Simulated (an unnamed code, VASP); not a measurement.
GaP in VASP and in the unnamed code

```
CELL_PARAMETERS angstrom
0.00000 2.72581 2.72581
2.72581 0.00000 2.72581
2.72581 2.72581 0.00000
ATOMIC_POSITIONS crystal
Ga 0.00000 0.00000 0.00000
P 0.75000 0.75000 0.75000
```

Alike in both runs: task relaxation of cell and atoms; functional LDA; k mesh 8 × 8 × 8; occupations gaussian, width 0.02 eV; no spin polarisation.

|  | VASP | unnamed code |
| --- | --- | --- |
| version | VASP 6.6.1 | unnamed code |
| potentials or method | VASP PAW LDA potentials, release 64 (Ga_d, P), cutoff 600 eV | scalar-relativistic, plane waves, PAW |
| valence electrons in the cell | 18 | 18 |

|  | VASP | unnamed code | unnamed code less VASP |
| --- | --- | --- | --- |
| gap on the k mesh at the Fermi level, each at its own relaxed structure (eV) | 1.43 | 1.43 | -0.002 |
| relaxed volume (Å³/atom) | 19.61 | 19.59 | -0.022 |
| relaxed cell length with the largest relative difference (Å) | 3.814 | 3.812 | -0.0014 |

LDA's correlation is that of Perdew and Zunger in VASP and of Perdew and Wang (1992) in the unnamed code.

Run times:

- unnamed code: 3.2 s of wall time on 4 threads of an Arm Neoverse V1, started by `dft run input.yaml --threads 4 --pin off --max-ram 10240MiB --backend cpu --events-out ev --progress --plain --runs-dir out`.

Each time is that of a single run on a shared host, so it is rough. The unnamed code's time covers its whole relaxation, of 5 steps. The unnamed code was a development build.
